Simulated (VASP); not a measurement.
Wanted: the native input for a VASP 6.6.1 run.

| Property | Result |
| --- | --- |
| Task | single point |
| Functional | PBE |
| Potentials or basis | VASP PAW PBE potentials, release 64 (V_sv, Si, N) |
| Cutoff | 520 eV |
| k mesh | 12 × 12 × 10 |
| Occupations | gaussian, width 0.1 eV |
| Spin | no spin polarisation |
| Dipole correction | no |
| Further INCAR settings | ALGO = Normal; EDIFF = 1e-07; NBANDS = 28 |

The structure of V2SiN2 lies in POSCAR:

```
V2SiN2
1.0
    4.1177075691      0.0000000000      0.0000000000
   -2.0588537846      3.5660393602      0.0000000000
    0.0000000000      0.0000000000      3.8393571542
V Si N
2 1 2
Direct
    0.3333333333      0.6666666667      0.0000000000
    0.6666666667      0.3333333333      0.5000000000
    0.0000000000      0.0000000000      0.5000000000
    0.3333333333      0.6666666667      0.5000000000
    0.6666666667      0.3333333333      0.0000000000
```

The cell was generated, and may not be a known phase.

The input as run:

INCAR

```
SYSTEM = V2SiN2
  PREC = Accurate
  ENCUT = 520
  EDIFF = 1E-7
  ISMEAR = 0
  SIGMA = 0.1
  LREAL = .FALSE.
  LASPH = .TRUE.
  NELM = 60
  ALGO = Normal
  ISIF = 2
  LWAVE = .FALSE.
  LCHARG = .FALSE.
  GGA = PE
  NBANDS = 28
```

KPOINTS

```
regular mesh
0
G
  12 12 10
  0 0 0
```

Potentials or basis: VASP PAW PBE potentials, release 64 (V_sv, Si, N).

Run with:

```console
$ cat potpaw_PBE.64/V_sv/POTCAR potpaw_PBE.64/Si/POTCAR potpaw_PBE.64/N/POTCAR > POTCAR
$ mpirun -np 1 vasp_std > vasp.out
```

It gave:

The pressure is 0.3 GPa. The band gap on the k mesh is zero (bands 20 and 21 overlap by 1.20 eV).

Caveat: the run has no spin polarisation.

Run time: 5.3 min on 1 thread of Intel Xeon 8259CL, with other jobs on the host, peak memory 0.29 GiB.
